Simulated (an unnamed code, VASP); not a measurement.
**Li: VASP beside the unnamed code**

```
CELL_PARAMETERS angstrom
1.57090 0.90696 7.68816
-1.57090 0.90696 7.68816
0.00000 -1.81392 7.68816
ATOMIC_POSITIONS crystal
Li 0.00000 0.00000 0.00000
Li 0.22200 0.22200 0.22200
Li 0.77800 0.77800 0.77800
```

Change from the starting cell: volume scaled by 1.04.

Alike in both runs: task single point; functional LDA; k mesh 12 × 12 × 12; occupations fermi-dirac, width 0.08 eV; no spin polarisation.

|  | VASP | unnamed code |
| --- | --- | --- |
| version | VASP 6.6.1 | unnamed code |
| potentials or method | VASP PAW LDA potentials, release 64 (Li_sv), cutoff 520 eV | all-electron LAPW, scalar-relativistic |

```csv
,VASP,unnamed code,unnamed code less VASP
rms of the force components (eV/Å),0.004,0.004,-0.0001
```

LDA's correlation is that of Perdew and Zunger in VASP and of Perdew and Wang (1992) in the unnamed code. Atom by atom the forces differ by 0.000 eV/Å (rms over components). The unnamed code ran all-electron here, and VASP with PAW potentials.

Noted on VASP's run: the cutoff is under 1.25 times that of the potentials, so the pressure is a little rough.

Cost of the runs:

- unnamed code: 5.8 s of wall time on 1 thread of an Arm Neoverse V2, started by `dft run input.yaml --threads 1 --pin off --max-ram 4096MiB --backend cpu --events-out ev --progress --plain --runs-dir out`.

Each time is that of a single run on a shared host, so it is rough. A run may also have computed things that aren't shown. The unnamed code was a development build.
